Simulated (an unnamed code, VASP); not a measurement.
WSe2 in VASP and in the unnamed code

```
Se W
1.0
     3.24724    0.00000    0.00000
    -1.62362    2.81219    0.00000
     0.00000    0.00000   30.52000
Se W
2 1
Direct
  0.66667 0.33333 0.22985
  0.66667 0.33333 0.33895
  0.33333 0.66667 0.28440
```

Alike in both runs: functional LDA; k mesh 12 × 12 × 1; occupations gaussian, width 0.03 eV; no spin polarisation.

The unnamed code relaxed the structure, and its values are those at the end. VASP's run is a single point on that final structure, the one shown.

```csv
,VASP,unnamed code
version,VASP 6.6.1,unnamed code
potentials or method,"VASP PAW LDA potentials, release 64 (Se, W_sv), cutoff 400 eV","scalar-relativistic, plane waves, PAW"
valence electrons in the cell,26,46
```

The unnamed code gave:

| Item | Value |
| --- | --- |
| gap on the k mesh at the Fermi level (eV) | 1.69 |
| least direct gap on the mesh (eV) | 1.75 |
| rms of the force components (eV/Å) | 0.000 |

**Question.** What did VASP give for the same quantities?

**Answer.** gap on the k mesh at the Fermi level (eV): 1.70; least direct gap on the mesh (eV): 1.75; rms of the force components (eV/Å): 0.049.

LDA's correlation is that of Perdew and Zunger in VASP and of Perdew and Wang (1992) in the unnamed code. VASP's potentials hold 26 valence electrons a cell and the unnamed code's 46, so a difference there can come from the potentials and not from the codes. The unnamed code's warnings: slab cell height set, structure snapped to symmetry, xc potential rough in thin density.

Neither program's run includes spin-orbit coupling.

How long it took:

- unnamed code: 8.2 s of wall time on 8 threads of an Intel Xeon 6975P-C (Granite Rapids), started by `dft run input.yaml --threads 8 --pin off --max-ram 24576MiB --backend cpu --events-out ev --progress --plain --runs-dir out`.

Each run was timed once on a shared host, so it is rough. The unnamed code's time covers its whole relaxation, of 6 steps. The unnamed code was a development build. These times show the scale of the cost.
